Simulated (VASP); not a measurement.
# Fe2Ge (P6_3/mmc) in VASP: single point with PBEsol

Aim: the single point of Fe2Ge with PBEsol.

Program: VASP 6.6.1. These are calculated values, not measurements. Logs are shortened: lines on timing, memory, paths and dates and some standing lists are left out, and cuts for length are marked.

## Step 1: The cell of the first run

The structure is hexagonal, space group P6_3/mmc (No. 194). Conventional cell: a = 4.133 Å, b = 4.133 Å, c = 5.009 Å, α = 90.00°, β = 90.00°, γ = 120.00°. Fe (site symmetry -3m) has 8 Fe at 2.50 to 2.69 Å and 6 Ge at 2.69 Å within 3.3 Å. Within 3.2 Å of Fe (site symmetry -6m2) lie 5 Ge at 2.39 to 2.50 Å and 6 Fe at 2.69 Å. Within 3.2 Å of Ge (site symmetry -6m2) lie 11 Fe at 2.39 to 2.69 Å.

## Step 2: Single point, PBEsol, collinear spin, ferromagnetic start

Contents of INCAR:

```
PREC     = Accurate       # precision mode
ENCUT    = 600            # plane-wave cutoff, eV
EDIFF    = 1E-6           # SCF threshold, eV
ISMEAR   = -1             # smearing method
SIGMA    = 0.1            # smearing width, eV
LREAL    = F              # projectors in reciprocal space
LASPH    = T              # aspherical terms in the spheres
NELM     = 200            # most SCF steps
ALGO     = Normal         # electronic algorithm
ISIF     = 2              # what is computed and relaxed
LWAVE    = F              # write WAVECAR
LCHARG   = F              # write CHGCAR
ISPIN    = 2              # spin polarisation
MAGMOM   = 4.5 4.5 4.5 4.5 0 0 # initial moments
LORBIT   = 11             # projections on sites
LMAXMIX  = 4              # l up to which the mixer works
GGA      = PS             # functional
NBANDS   = 43             # bands
GGA_COMPAT= F
```

Contents of KPOINTS:

```
regular mesh
0
Gamma
  6 6 5
```

Contents of POSCAR:

```
Fe2Ge
1.0
    4.1328680000      0.0000000000      0.0000000000
   -2.0664340000      3.5791690000      0.0000000000
    0.0000000000      0.0000000000      5.0087520000
Fe Ge
4 2
Direct
    0.0000000000      0.0000000000      0.0000000000
    0.0000000000      0.0000000000      0.5000000000
    0.6666666667      0.3333333333      0.7500000000
    0.3333333333      0.6666666667      0.2500000000
    0.6666666667      0.3333333333      0.2500000000
    0.3333333333      0.6666666667      0.7500000000
```

Potentials or basis: VASP PAW PBE potentials, release 64 (Fe, Ge_d).

Started as:

```
cat potpaw_PBE.64/Fe/POTCAR potpaw_PBE.64/Ge_d/POTCAR > POTCAR
mpirun -np 1 vasp_std > vasp.out
```

OUTCAR:

```text
PREC = Accurate
   ENCUT = 600
   EDIFF = 1E-6
   ISMEAR = -1
   LREAL = F
   LASPH = T
   NELM = 200
   ISIF = 2
   ISPIN = 2
   LORBIT = 11
   GGA = PS

 ion  position               nearest neighbor table
   1  0.000  0.000  0.000-   2 2.50   2 2.50   4 2.69   5 2.69   6 2.69   3 2.69   3 2.69   5 2.69
                             4 2.69   6 2.69   3 2.69   5 2.69   4 2.69   6 2.69
   2  0.000  0.000  0.500-   1 2.50   1 2.50   4 2.69   5 2.69   6 2.69   3 2.69   3 2.69   5 2.69
                             4 2.69   6 2.69   3 2.69   5 2.69   4 2.69   6 2.69
   3  0.667  0.333  0.750-   6 2.39   6 2.39   6 2.39   5 2.50   5 2.50   1 2.69   2 2.69   1 2.69
                             2 2.69   1 2.69   2 2.69
   4  0.333  0.667  0.250-   5 2.39   5 2.39   5 2.39   6 2.50   6 2.50   1 2.69   2 2.69   2 2.69
                             1 2.69   2 2.69   1 2.69
   5  0.667  0.333  0.250-   4 2.39   4 2.39   4 2.39   3 2.50   3 2.50   1 2.69   2 2.69   1 2.69
                             2 2.69   1 2.69   2 2.69
   6  0.333  0.667  0.750-   3 2.39   3 2.39   3 2.39   4 2.50   4 2.50   1 2.69   2 2.69   2 2.69
                             1 2.69   2 2.69   1 2.69

  LATTYP: Found a hexagonal cell.
 ALAT       =     4.1328680000
 C/A-ratio  =     1.2119312787

  Lattice vectors:

 A1 = (   4.1328680000,   0.0000000000,   0.0000000000)
 A2 = (  -2.0664340000,   3.5791690000,   0.0000000000)
 A3 = (   0.0000000000,   0.0000000000,   5.0087520000)

Analysis of symmetry for initial positions (statically):
=====================================================================
 Subroutine PRICEL returns:
 Original cell was already a primitive cell.

 Routine SETGRP: Setting up the symmetry group for a
 hexagonal supercell.

 Subroutine GETGRP returns: Found 24 space group operations
 (whereof 12 operations were pure point group operations)
 out of a pool of 24 trial point group operations.

The static configuration has the point symmetry D_3d.
 The point group associated with its full space group is D_6h.

Analysis of symmetry for dynamics (positions and initial velocities):
=====================================================================
 Subroutine PRICEL returns:
 Original cell was already a primitive cell.

 Routine SETGRP: Setting up the symmetry group for a
 hexagonal supercell.

 Subroutine GETGRP returns: Found 24 space group operations
 (whereof 12 operations were pure point group operations)
 out of a pool of 24 trial point group operations.

The dynamic configuration has the point symmetry D_3d.
 The point group associated with its full space group is D_6h.

Analysis of structural, dynamic, and magnetic symmetry:
=====================================================================
 Subroutine PRICEL returns:
 Original cell was already a primitive cell.

 Routine SETGRP: Setting up the symmetry group for a
 hexagonal supercell.

 Subroutine GETGRP returns: Found 24 space group operations
 (whereof 12 operations were pure point group operations)
 out of a pool of 24 trial point group operations.

The overall configuration has the point symmetry D_3d.
 The point group associated with its full space group is D_6h.

 Subroutine INISYM returns: Found 24 space group operations
 (whereof 12 operations are pure point group operations),
 and found     1 'primitive' translations

----------------------------------------------------------------------------------------

                                     Primitive cell

  volume of cell :      74.0906

  direct lattice vectors                    reciprocal lattice vectors
     4.132868000  0.000000000  0.000000000     0.241962724  0.139697231  0.000000000
    -2.066434000  3.579169000  0.000000000     0.000000000  0.279394463  0.000000000
     0.000000000  0.000000000  5.008752000     0.000000000  0.000000000  0.199650532

  length of vectors
     4.132868000  4.132868278  5.008752000     0.279394482  0.279394463  0.199650532

  position of ions in fractional coordinates (direct lattice)
     0.000000000  0.000000000  0.000000000
     0.000000000  0.000000000  0.500000000
     0.666666667  0.333333333  0.750000000
     0.333333333  0.666666667  0.250000000
     0.666666667  0.333333333  0.250000000
     0.333333333  0.666666667  0.750000000

  ion indices of the primitive-cell ions
   primitive index   ion index
                 1           1
                 2           2
                 3           3
                 4           4
[... 55 lines left out ...]
   dimension x,y,z NGX =    36 NGY =   36 NGZ =   40
   dimension x,y,z NGXF=    72 NGYF=   72 NGZF=   80
   ions per type =               4   2
   NGX,Y,Z   is equivalent  to a cutoff of  14.48, 14.48, 13.28 a.u.
   NGXF,Y,Z  is equivalent  to a cutoff of  28.96, 28.96, 26.55 a.u.
 SYSTEM =  unknown system
   PREC   = accura    normal or accurate (medium, high low for compatibility)
   ISTART =      0    job   : 0-new  1-cont  2-samecut
   ICHARG =      2    charge: 1-file 2-atom 10-const
   ISPIN  =      2    spin polarized calculation?
   LNONCOLLINEAR =      F non collinear calculations
   LSORBIT =      F    spin-orbit coupling
   LASPH  =      T    aspherical Exc in radial PAW
   ENCUT  =  600.0 eV  44.10 Ry    6.64 a.u.   8.25  8.25 10.00*2*pi/ulx,y,z
   NELM   =    200;   NELMIN=  2; NELMDL= -5     # of ELM steps
   EDIFF  = 0.1E-05   stopping-criterion for ELM
   LREAL  =      F    real-space projection
   EDIFFG = 0.1E-04   stopping-criterion for IOM
   NSW    =      0    number of steps for IOM
   IBRION =     -1    ionic relax: 0-MD 1-quasi-New 2-CG
   NFREE  =      0    steps in history (QN), initial steepest desc. (CG)
   ISIF   =      2    stress and relaxation
   ISYM   =      2    0-nonsym 1-usesym 2-fastsym
   POTIM  = 0.5000    time-step for ionic-motion
   TEBEG  =    0.0;   TEEND  =   0.0 temperature during run
   PSTRESS=    0.0 pullay stress
   NELECT =      60.0000    total number of electrons
   NUPDOWN=      -1.0000    fix difference up-down
   EMIN   =  10.00;   EMAX   =-10.00  energy-range for DOS
   EFERMI =   0.00;   METHOD = LEGACY
   ISMEAR =    -1;   SIGMA  =   0.10  broadening in eV -4-tet -1-fermi 0-gaus
   EFERMI_NEDOS =   21; number of points for ismear=-14 and -15
   IALGO  =     38    algorithm
   IMIX   =      4    mixing-type and parameters
     AMIX     =   0.40;   BMIX     =  1.00
     AMIX_MAG =   1.60;   BMIX_MAG =  1.00
  volume/ion in A,a.u.               =      12.35        83.33
  Fermi-wavevector in a.u.,A,eV,Ry     =   1.525940  2.883609 31.681074  2.328493
  Thomas-Fermi vector in A             =   2.634042
   LORBIT       =     11    0 simple, 1 ext, 2 COOP (PROOUT), +10 PAW based schemes
   GGA     = PS    functional components
   LHFCALC =     F    Hartree Fock is set to
   AEXX    =    0.0000 exact exchange contribution
   IVDW    =     0    specifies the selected vdW correction
   LEPSILON=     F    determine dielectric tensor
   LRPA    =     F    only Hartree local field effects (RPA)
 spin polarized calculation
  energy-cutoff  :      600.00
  volume of cell :       74.09
 maximum number of plane-waves:      2492
 NGX is ok and might be reduce to    36

 number of electron      60.0000001 magnetization      11.1961515

 number of electron      60.0000004 magnetization       7.8483946

 Free energy of the ion-electron system (eV)
  ---------------------------------------------------
  ext. energy  EPLUGINS =         0.00000000
  ---------------------------------------------------
  free energy    TOTEN  =       -46.12285245 eV

  energy without entropy =      -45.93244373  energy(sigma->0) =      -46.02764809

 E-fermi :   7.5284     XC(G=0): -13.1132

 val. band max:        7.5205739179   @ k =   0.3333   0.0000   0.2000
 cond. band min:       7.5370028011   @ k =   0.1667   0.1667   0.4000
 fundamental gap:      0.0164288832
 Fermi energy:         7.5284381338

 spin component 1

 k-point     1 :       0.0000    0.0000    0.0000
  band No.  band energies     occupation
      1     -17.0460      1.00000
      2     -17.0393      1.00000
      3     -17.0149      1.00000
      4     -17.0149      1.00000
      5     -16.9946      1.00000
      6     -16.9946      1.00000
[... 934 lines left out ...]
     41      14.9741      0.00000
     42      15.1595      0.00000
 Fermi energy:         7.5284381338

 spin component 2

 k-point     1 :       0.0000    0.0000    0.0000
  band No.  band energies     occupation
      1     -17.0588      1.00000
      2     -17.0522      1.00000
      3     -17.0326      1.00000
      4     -17.0326      1.00000
      5     -17.0066      1.00000
      6     -17.0065      1.00000
[... 934 lines left out ...]
     41      15.5449      0.00000
     42      15.7924      0.00000
 [bands above 42 left out]

------------------------ aborting loop because EDIFF is reached ----------------------------------------

  FORCE on cell =-STRESS in cart. coord.  units (eV):
  Direction    XX          YY          ZZ          XY          YZ          ZX
  --------------------------------------------------------------------------------------
  -------------------------------------------------------------------------------------
  Total       -3.7758838     -3.7758845     -3.7509007     -0.0000000      0.0000000      0.0000000
  in kB      -81.6518331    -81.6518478    -81.1115832     -0.0000000      0.0000000      0.0000000
  external PRESSURE =     -81.4717547 kB  Pullay stress =       0.0000000 kB

 VOLUME and BASIS-vectors are now :
 -----------------------------------------------------------------------------
  energy-cutoff  :      600.00
  volume of cell :       74.09
      direct lattice vectors                 reciprocal lattice vectors
     4.132868000  0.000000000  0.000000000     0.241962724  0.139697231  0.000000000
    -2.066434000  3.579169000  0.000000000     0.000000000  0.279394463  0.000000000
     0.000000000  0.000000000  5.008752000     0.000000000  0.000000000  0.199650532

 POSITION                                       TOTAL-FORCE (eV/Angst)
 -----------------------------------------------------------------------------------
      0.00000      0.00000      0.00000         0.000000      0.000000      0.000000
      0.00000      0.00000      2.50438         0.000000      0.000000      0.000000
      2.06643      1.19306      3.75656        -0.000000      0.000000      0.000000
     -0.00000      2.38611      1.25219         0.000000     -0.000000      0.000000
      2.06643      1.19306      1.25219         0.000000     -0.000000      0.000000
     -0.00000      2.38611      3.75656        -0.000000      0.000000      0.000000
 -----------------------------------------------------------------------------------
    total drift:                               -0.000000      0.000000     -0.000000

  FREE ENERGIE OF THE ION-ELECTRON SYSTEM (eV)
  ---------------------------------------------------
  free  energy   TOTEN  =       -46.1228524525 eV

  energy  without entropy=      -45.9324437328  energy(sigma->0) =      -46.02764809

 total charge

# of ion       s       p       d       tot
------------------------------------------
    1        0.391   0.473   6.261   7.125
    2        0.391   0.473   6.261   7.125
    3        0.420   0.491   6.466   7.377
    4        0.420   0.491   6.466   7.377
    5        1.087   1.308  10.109  12.504
    6        1.087   1.308  10.109  12.504
--------------------------------------------------
tot          3.797   4.544  45.671  54.012

 magnetization (x)

# of ion       s       p       d       tot
------------------------------------------
    1       -0.001   0.004   2.400   2.403
    2       -0.001   0.004   2.400   2.403
    3        0.010   0.002   1.580   1.592
    4        0.010   0.002   1.580   1.592
    5       -0.007  -0.080   0.005  -0.081
    6       -0.007  -0.080   0.005  -0.081
--------------------------------------------------
tot          0.004  -0.147   7.970   7.827
```

Wall time 5.2 min (1 thread of Oxide Virtual Turin-like, shared host); peak memory 0.29 GiB.

Results:

```yaml
Free_energy: -46.1229 eV
Pressure: -8.1 GPa
Net_moment: 7.85 μB per cell
Site_moments: Fe +2.40, +1.59 (each value once); Ge -0.08 μB
Valence_electrons_inside_the_program's_atomic_spheres: Fe 7.12, 7.38 (each value once); Ge 12.50
```

Levels at points of the mesh, in eV from the Fermi level:
Spin up:
```
           k point  band 32  band 33  band 34  band 35  band 36  band 37
(0.00, 0.00, 0.00)    -0.56     0.05     2.01     2.59     2.59     2.81
(0.50, 0.00, 0.00)    -1.00    -0.71    -0.67    -0.58     0.86     1.74
```
Spin down:
```
           k point  band 23  band 24  band 25  band 26  band 27  band 28  band 29  band 30
(0.00, 0.00, 0.00)    -0.14    -0.14    -0.09     0.50     0.66     0.66     0.86     0.86
(0.50, 0.00, 0.00)    -0.80    -0.70    -0.68    -0.66    -0.11     0.16     0.46     0.65
```

Caveat: the cell stands under tension; the PAW data sets were made with another functional, which shifts forces and pressure a little.
